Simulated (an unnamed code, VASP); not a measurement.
One calculation of Zr2Ta, two programs

```
Zr Ta
1.0
     0.00000    3.67412    3.67412
     3.67412    0.00000    3.67412
     3.67412    3.67412    0.00000
Zr Ta
4 2
Direct
  0.62500 0.62500 0.62500
  0.12500 0.62500 0.62500
  0.62500 0.62500 0.12500
  0.62500 0.12500 0.62500
  0.00000 0.00000 0.00000
  0.25000 0.25000 0.25000
```

Alike in both runs: task relaxation of cell and atoms; functional PBE; k mesh 4 × 4 × 4; occupations gaussian, width 0.1 eV; no spin polarisation.

|  | VASP | unnamed code |
| --- | --- | --- |
| version | VASP 6.6.1 | unnamed code |
| potentials or method | VASP PAW PBE potentials, release 64 (Zr_sv, Ta_pv), cutoff 600 eV | scalar-relativistic, plane waves, PAW |
| valence electrons in the cell | 70 | 74 |

|  | VASP | unnamed code | unnamed code less VASP |
| --- | --- | --- | --- |
| gap on the k mesh at the Fermi level, each at its own relaxed structure (eV) | none | none | - |
| relaxed volume (Å³/atom) | 21.26 | 21.26 | -0.002 |
| relaxed cell length with the largest relative difference (Å) | 5.651 | 5.651 | -0.0001 |

A gap of «none» marks a metal or a gap that the smearing closes. VASP's potentials hold 70 valence electrons a cell and the unnamed code's 74, so a difference there can come from the potentials and not from the codes.

The k mesh is coarse, so the values compare programs but aren't converged. Spin-orbit coupling is off throughout. Noted on VASP's run: the volume moved by over 15 %.

Run times:

|  | VASP | unnamed code |
| --- | --- | --- |
| wall time | not given | 23 s |
| run on | 1 core | 1 thread |
| processor | Intel Xeon 6975P-C (Granite Rapids) | Intel Xeon Platinum 8259CL (Skylake/Cascade Lake) |
| launch command | `mpirun -np 1 vasp_std > vasp.out` | `dft run input.yaml --threads 1 --pin off --max-ram 2560MiB --backend cpu --events-out ev --progress --plain --runs-dir out` |

Each time is that of a single run on a shared host, so it is rough. The unnamed code's time covers its whole relaxation, of 6 steps. The unnamed code was a development build. These times show the scale of the cost.
